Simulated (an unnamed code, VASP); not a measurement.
**HfO2: VASP beside the unnamed code**

```
Hf O
1.0
     3.09594    0.00000    0.00000
    -1.54797    2.68116    0.00000
     0.00000    0.00000   29.68409
Hf O
1 2
Direct
  0.33333 0.66667 0.30319
  0.66667 0.33333 0.34204
  0.66667 0.33333 0.26435
```

Alike in both runs: task single point; functional HSE06; k mesh 6 × 6 × 1; no spin polarisation.

```csv
,VASP,unnamed code
version,VASP 6.6.1,unnamed code
potentials or method,"VASP PAW PBE potentials, release 64 (Hf_pv, O)","plane waves, PAW"
plane-wave cutoff (eV),520,420
occupations,"gaussian, width 0.01 eV",fixed
valence electrons in the cell,22,38
```

```tsv
	VASP	unnamed code	unnamed code less VASP
gap on the k mesh at the Fermi level (eV)	3.54	3.61	+0.069
rms of the force components (eV/Å)	0.194	0.095	-0.0991
```

Atom by atom the forces differ by 0.099 eV/Å (rms over components). VASP's potentials hold 22 valence electrons a cell and the unnamed code's 38, so a difference there can come from the potentials and not from the codes. The unnamed code's warnings: stress exchange threshold loose, stress scf threshold loose.

Spin-orbit coupling is off throughout.

Time and hardware:

- unnamed code: 20 s of wall time on 1 NVIDIA H100 GPU, with 2 threads of an AMD EPYC 7R13 (Zen 3).

Each run was timed once on a shared host, so it is rough. A run may also have computed things that aren't shown. The unnamed code was a development build. These times show the scale of the cost.
